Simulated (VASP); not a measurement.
# MgNb2O4 (I4/mmm) in VASP: notebook

MgNb2O4 is run at these levels: PBE; tasks: single point.

Everything below comes from runs of VASP 6.6.1. Logs are shortened: lines on timing, memory, paths and dates and some standing lists are left out, and cuts for length are marked.

### 1 The cell of the first run

It takes space group I4/mmm (No. 139, tetragonal). The conventional cell has a = 6.568 Å, b = 6.568 Å, c = 6.025 Å, α = 90.00°, β = 90.00°, γ = 90.00°. Mg (site symmetry 4/mmm) has 4 O at 1.98 Å within 2.6 Å. Nb (site symmetry -4m2) has 4 O at 1.99 Å within 2.6 Å. O (site symmetry m2m) has 1 Mg at 1.98 Å and 2 Nb at 1.99 Å and 1 O at 2.60 Å within 2.6 Å.

The cell was generated, and may not be a known phase.

### 2 Single point, PBE

INCAR

```
SYSTEM = MgNb2O4
  PREC = Accurate
  ENCUT = 600
  EDIFF = 1E-6
  ISMEAR = 0
  SIGMA = 0.15
  LREAL = .FALSE.
  LASPH = .TRUE.
  NELM = 120
  ALGO = Normal
  ISIF = 2
  LWAVE = .FALSE.
  LCHARG = .FALSE.
  GGA = PE
  NBANDS = 35
  GGA_COMPAT = .FALSE.
```

KPOINTS

```
Automatic mesh
0
G
  3 3 3
  0 0 0
```

POSCAR

```
MgNb2O4
1.0
   -3.2839981126      3.2839981126      3.0125667635
    3.2839981126     -3.2839981126      3.0125667635
    3.2839981126      3.2839981126     -3.0125667635
Mg Nb O
1 2 4
Direct
    0.5000000000      0.5000000000      0.0000000000
    0.7500000000      0.2500000000      0.5000000000
    0.2500000000      0.7500000000      0.5000000000
    0.5000000000      0.1978360182      0.6978360182
    0.5000000000      0.8021639818      0.3021639818
    0.8021639818      0.5000000000      0.3021639818
    0.1978360182      0.5000000000      0.6978360182
```

Potentials or basis: VASP PAW PBE potentials, release 64 (Mg, Nb_sv, O).

On the command line:

```bash
$ cat potpaw_PBE.64/Mg/POTCAR potpaw_PBE.64/Nb_sv/POTCAR potpaw_PBE.64/O/POTCAR > POTCAR
$ mpirun -np 1 vasp_std > vasp.out
```

OUTCAR:

```text
SYSTEM = MgNb2O4
   PREC = Accurate
   ENCUT = 600
   EDIFF = 1E-6
   ISMEAR = 0
   LREAL = .FALSE.
   LASPH = .TRUE.
   NELM = 120
   ISIF = 2
   GGA = PE

 ion  position               nearest neighbor table
   1  0.500  0.500  0.000-   4 1.98   5 1.98   6 1.98   7 1.98
   2  0.750  0.250  0.500-   4 1.99   6 1.99   5 1.99   7 1.99   3 3.01   3 3.01
   3  0.250  0.750  0.500-   5 1.99   7 1.99   6 1.99   4 1.99   2 3.01   2 3.01
   4  0.500  0.198  0.698-   1 1.98   2 1.99   3 1.99
   5  0.500  0.802  0.302-   1 1.98   3 1.99   2 1.99
   6  0.802  0.500  0.302-   1 1.98   2 1.99   3 1.99
   7  0.198  0.500  0.698-   1 1.98   3 1.99   2 1.99

  LATTYP: Found a body centered tetragonal cell.
 ALAT       =     6.5679962252
 C/A-ratio  =     0.9173472883

  Lattice vectors:

 A1 = (  -3.2839981126,   3.2839981126,   3.0125667635)
 A2 = (   3.2839981126,  -3.2839981126,   3.0125667635)
 A3 = (   3.2839981126,   3.2839981126,  -3.0125667635)

Analysis of symmetry for initial positions (statically):
=====================================================================
 Subroutine PRICEL returns:
 Original cell was already a primitive cell.

 Routine SETGRP: Setting up the symmetry group for a
 body centered tetragonal supercell.

 Subroutine GETGRP returns: Found 16 space group operations
 (whereof 16 operations were pure point group operations)
 out of a pool of 16 trial point group operations.

The static configuration has the point symmetry D_4h.

Analysis of symmetry for dynamics (positions and initial velocities):
=====================================================================
 Subroutine PRICEL returns:
 Original cell was already a primitive cell.

 Routine SETGRP: Setting up the symmetry group for a
 body centered tetragonal supercell.

 Subroutine GETGRP returns: Found 16 space group operations
 (whereof 16 operations were pure point group operations)
 out of a pool of 16 trial point group operations.

The dynamic configuration has the point symmetry D_4h.

 Subroutine INISYM returns: Found 16 space group operations
 (whereof 16 operations are pure point group operations),
 and found     1 'primitive' translations

----------------------------------------------------------------------------------------

                                     Primitive cell

  volume of cell :     129.9578

  direct lattice vectors                    reciprocal lattice vectors
    -3.283998113  3.283998113  3.012566764     0.000000000  0.152253437  0.165971425
     3.283998113 -3.283998113  3.012566764     0.152253437  0.000000000  0.165971425
     3.283998113  3.283998113 -3.012566764     0.152253437  0.152253437  0.000000000

  length of vectors
     5.535778691  5.535778691  5.535778691     0.225227936  0.225227936  0.215318876

  position of ions in fractional coordinates (direct lattice)
     0.500000000  0.500000000  0.000000000
     0.750000000  0.250000000  0.500000000
     0.250000000  0.750000000  0.500000000
     0.500000000  0.197836018  0.697836018
     0.500000000  0.802163982  0.302163982
     0.802163982  0.500000000  0.302163982
     0.197836018  0.500000000  0.697836018

  ion indices of the primitive-cell ions
   primitive index   ion index
                 1           1
                 2           2
                 3           3
                 4           4
                 5           5
                 6           6
                 7           7

----------------------------------------------------------------------------------------

 KPOINTS: Automatic mesh

Automatic generation of k-mesh.
 Grid dimensions read from file:
 generate k-points for:    3    3    3

 Generating k-lattice:

  Cartesian coordinates                     Fractional coordinates (reciprocal lattice)
     0.000000000  0.050751146  0.055323808     0.333333333  0.000000000  0.000000000
     0.050751146  0.000000000  0.055323808     0.000000000  0.333333333  0.000000000
     0.050751146  0.050751146  0.000000000     0.000000000  0.000000000  0.333333333

  Length of vectors
     0.075075979  0.075075979  0.071772959

  Shift w.r.t. Gamma in fractional coordinates (k-lattice)
     0.000000000  0.000000000  0.000000000

 Subroutine IBZKPT returns following result:
 ===========================================

 Found      6 irreducible k-points:

 Following reciprocal coordinates:
            Coordinates               Weight
  0.000000  0.000000  0.000000      1.000000
  0.333333 -0.000000  0.000000      8.000000
  0.333333  0.333333  0.000000      8.000000
 -0.333333  0.333333  0.000000      4.000000
 -0.333333  0.333333  0.333333      4.000000
 -0.333333 -0.333333  0.333333      2.000000
   k-points           NKPTS =      6   k-points in BZ     NKDIM =      6   number of bands    NBANDS=     35
   number of dos      NEDOS =    301   number of ions     NIONS =      7
   total plane-waves  NPLWV = 110592
   dimension x,y,z NGX =    48 NGY =   48 NGZ =   48
   dimension x,y,z NGXF=    96 NGYF=   96 NGZF=   96
   ions per type =               1   2   4
   NGX,Y,Z   is equivalent  to a cutoff of  14.41, 14.41, 14.41 a.u.
   NGXF,Y,Z  is equivalent  to a cutoff of  28.83, 28.83, 28.83 a.u.
 SYSTEM =  MgNb2O4
   PREC   = accura    normal or accurate (medium, high low for compatibility)
   ISTART =      0    job   : 0-new  1-cont  2-samecut
   ICHARG =      2    charge: 1-file 2-atom 10-const
   ISPIN  =      1    spin polarized calculation?
   LNONCOLLINEAR =      F non collinear calculations
   LSORBIT =      F    spin-orbit coupling
   LASPH  =      T    aspherical Exc in radial PAW
   ENCUT  =  600.0 eV  44.10 Ry    6.64 a.u.  11.06 11.06 11.06*2*pi/ulx,y,z
   NELM   =    120;   NELMIN=  2; NELMDL= -5     # of ELM steps
   EDIFF  = 0.1E-05   stopping-criterion for ELM
   LREAL  =      F    real-space projection
[... 7 lines left out ...]
   TEBEG  =    0.0;   TEEND  =   0.0 temperature during run
   PSTRESS=    0.0 pullay stress
   NELECT =      52.0000    total number of electrons
   NUPDOWN=      -1.0000    fix difference up-down
   EMIN   =  10.00;   EMAX   =-10.00  energy-range for DOS
   EFERMI =   0.00;   METHOD = LEGACY
   ISMEAR =     0;   SIGMA  =   0.15  broadening in eV -4-tet -1-fermi 0-gaus
   EFERMI_NEDOS =   21; number of points for ismear=-14 and -15
   IALGO  =     38    algorithm
   IMIX   =      4    mixing-type and parameters
     AMIX     =   0.40;   BMIX     =  1.00
     AMIX_MAG =   1.60;   BMIX_MAG =  1.00
  volume/ion in A,a.u.               =      18.57       125.29
  Fermi-wavevector in a.u.,A,eV,Ry     =   1.206355  2.279680 19.800454  1.455292
  Thomas-Fermi vector in A             =   2.342025
   LORBIT       =      0    0 simple, 1 ext, 2 COOP (PROOUT), +10 PAW based schemes
   GGA     = PE    functional components
   LHFCALC =     F    Hartree Fock is set to
   AEXX    =    0.0000 exact exchange contribution
   IVDW    =     0    specifies the selected vdW correction
   LEPSILON=     F    determine dielectric tensor
   LRPA    =     F    only Hartree local field effects (RPA)
 non-spin polarized calculation
 Gauss-broadening in eV      SIGMA  =   0.15
  energy-cutoff  :      600.00
  volume of cell :      129.96
 maximum number of plane-waves:      4352
 NGX is ok and might be reduce to    48

 number of electron      51.9999996 magnetization

 Free energy of the ion-electron system (eV)
  ---------------------------------------------------
  ext. energy  EPLUGINS =         0.00000000
  ---------------------------------------------------
  free energy    TOTEN  =       -54.82484509 eV

  energy without entropy =      -54.73905255  energy(sigma->0) =      -54.78194882

 E-fermi :   4.6063     XC(G=0):  -8.7837

 val. band max:        4.5859507041   @ k =   0.0000   0.0000   0.0000
 cond. band min:       4.6587159714   @ k =   0.3333   0.3333   0.0000
 fundamental gap:      0.0727652673
 Fermi energy:         4.6062609182

 k-point     1 :       0.0000    0.0000    0.0000
  band No.  band energies     occupation
      1     -52.0378      2.00000
      2     -51.9608      2.00000
      3     -29.1053      2.00000
      4     -28.1376      2.00000
      5     -28.1234      2.00000
      6     -28.1234      2.00000
[... 27 lines left out ...]
     34       7.2477      0.00000
     35       7.2477      0.00000

 k-point     2 :       0.3333   -0.0000    0.0000
  band No.  band energies     occupation
      1     -52.0187      2.00000
      2     -51.9802      2.00000
      3     -28.8801      2.00000
      4     -28.3979      2.00000
      5     -28.1017      2.00000
      6     -28.1016      2.00000
[... 27 lines left out ...]
     34       7.5569      0.00000
     35       7.5901      0.00000

 k-point     3 :       0.3333    0.3333    0.0000
  band No.  band energies     occupation
      1     -52.0186      2.00000
      2     -51.9802      2.00000
      3     -28.8812      2.00000
      4     -28.3974      2.00000
      5     -28.1053      2.00000
      6     -28.1004      2.00000
[... 27 lines left out ...]
     34       7.3578      0.00000
     35       7.7470      0.00000

 k-point     4 :      -0.3333    0.3333    0.0000
  band No.  band energies     occupation
      1     -52.0378      2.00000
      2     -51.9608      2.00000
      3     -29.1065      2.00000
      4     -28.1375      2.00000
      5     -28.1279      2.00000
      6     -28.1228      2.00000
[... 27 lines left out ...]
     34       7.3163      0.00000
     35       7.4239      0.00000

 k-point     5 :      -0.3333    0.3333    0.3333
  band No.  band energies     occupation
      1     -52.0377      2.00000
      2     -51.9609      2.00000
      3     -29.1078      2.00000
      4     -28.1373      2.00000
      5     -28.1272      2.00000
      6     -28.1271      2.00000
[... 27 lines left out ...]
     34       7.0934      0.00000
     35       7.1069      0.00000

 k-point     6 :      -0.3333   -0.3333    0.3333
  band No.  band energies     occupation
      1     -52.0186      2.00000
      2     -51.9803      2.00000
      3     -28.8824      2.00000
      4     -28.3969      2.00000
      5     -28.1040      2.00000
      6     -28.1040      2.00000
[... 27 lines left out ...]
     34       7.6294      0.00000
     35       7.6297      0.00000

------------------------ aborting loop because EDIFF is reached ----------------------------------------

  FORCE on cell =-STRESS in cart. coord.  units (eV):
  Direction    XX          YY          ZZ          XY          YZ          ZX
  --------------------------------------------------------------------------------------
  -------------------------------------------------------------------------------------
  Total        0.0313536      0.0313536     -0.0967706      0.0000000      0.0000000      0.0000000
  in kB        0.3865406      0.3865406     -1.1930299      0.0000000      0.0000000      0.0000000
  external PRESSURE =      -0.1399829 kB  Pullay stress =       0.0000000 kB

 VOLUME and BASIS-vectors are now :
 -----------------------------------------------------------------------------
  energy-cutoff  :      600.00
  volume of cell :      129.96
      direct lattice vectors                 reciprocal lattice vectors
    -3.283998113  3.283998113  3.012566764     0.000000000  0.152253437  0.165971425
     3.283998113 -3.283998113  3.012566764     0.152253437  0.000000000  0.165971425
     3.283998113  3.283998113 -3.012566764     0.152253437  0.152253437  0.000000000

 POSITION                                       TOTAL-FORCE (eV/Angst)
 -----------------------------------------------------------------------------------
      0.00000      0.00000      3.01257        -0.000000      0.000000      0.000000
     -0.00000      3.28400      1.50628         0.000000     -0.000000      0.000000
      3.28400     -0.00000      1.50628        -0.000000      0.000000     -0.000000
      1.29939      3.28400      0.00000         0.012016      0.000000     -0.000000
      1.98461     -0.00000      3.01257        -0.012016      0.000000      0.000000
     -0.00000      1.98461      3.01257         0.000000     -0.012016      0.000000
      3.28400      1.29939      0.00000         0.000000      0.012016     -0.000000
 -----------------------------------------------------------------------------------
    total drift:                                0.000000      0.000000     -0.000000

  FREE ENERGIE OF THE ION-ELECTRON SYSTEM (eV)
  ---------------------------------------------------
  free  energy   TOTEN  =       -54.8248450899 eV

  energy  without entropy=      -54.7390525523  energy(sigma->0) =      -54.78194882
```

Wall time 44 s (1 thread of Intel Xeon 8481C, shared host); peak memory 0.33 GiB.

Results:

```
Free energy            : -54.8248 eV
Pressure               : 0.0 GPa
Largest force          : 0.012 eV/Å
Band gap on the k mesh : zero (bands 26 and 27 overlap by 0.44 eV)
```

Forces in eV/Å, atoms in the order of the input:
```
Mg   0.000  0.000  0.000
Nb   0.000  0.000  0.000
Nb   0.000  0.000  0.000
O    0.012  0.000  0.000
O   -0.012  0.000  0.000
O    0.000 -0.012  0.000
O    0.000  0.012  0.000
```

Caveat: the k points lie up to 0.47 Å⁻¹ apart.

### 3 Single point, PBE

This run uses another cell than the first one, of 18.71 Å³/atom.

INCAR

```
ALGO = Normal
EDIFF = 1E-6
ENCUT = 600
GGA = PE
GGA_COMPAT = False
ISIF = 2
ISMEAR = 0
LASPH = True
LCHARG = True
LELF = True
LREAL = False
LVHAR = True
LWAVE = False
NBANDS = 35
NELM = 120
PREC = Accurate
SIGMA = 0.15
```

KPOINTS

```
k-points
0
Gamma
  3 3 3
```

POSCAR

```
MgNb2O4
1.0
   -3.2981646344      3.2981646344      3.0107900010
    3.2981646344     -3.2981646344      3.0107900010
    3.2981646344      3.2981646344     -3.0107900010
Mg Nb O
1 2 4
Direct
    0.0000000000      0.0000000000      0.0000000000
    0.7500000000      0.2500000000      0.5000000000
    0.2500000000      0.7500000000      0.5000000000
    0.0000000000      0.6979693020      0.6979693020
    0.0000000000      0.3020306980      0.3020306980
    0.6979693020      0.0000000000      0.6979693020
    0.3020306980      0.0000000000      0.3020306980
```

Potentials or basis: VASP PAW PBE potentials, release 64 (Mg, Nb_sv, O).

On the command line:

```bash
$ cat potpaw_PBE.64/Mg/POTCAR potpaw_PBE.64/Nb_sv/POTCAR potpaw_PBE.64/O/POTCAR > POTCAR
$ mpirun -np 1 vasp_std > vasp.out
```

Wall time 68 s (1 thread of Intel Xeon 8481C, shared host); peak memory 0.33 GiB.

Results (log left out):

```yaml
Free_energy: -54.8246 eV
Pressure: -0.6 GPa
Band_gap_on_the_k_mesh: zero (bands 26 and 27 overlap by 0.44 eV)
```

Stress tensor (GPa, compression positive):
```
-0.61  0.00  0.00
 0.00 -0.61  0.00
 0.00  0.00 -0.73
```

Levels at points of the mesh, in eV from the Fermi level:
```tsv
k point	band 22	band 23	band 24	band 25	band 26	band 27	band 28	band 29	band 30	band 31
(0.00, 0.00, 0.00)	-5.58	-5.44	-4.09	-1.45	-0.29	-0.02	0.99	1.08	1.40	1.84
```

Caveat: the k points lie up to 0.47 Å⁻¹ apart.

The gap in the log of VASP goes by the Fermi energy; the results here count the filled bands.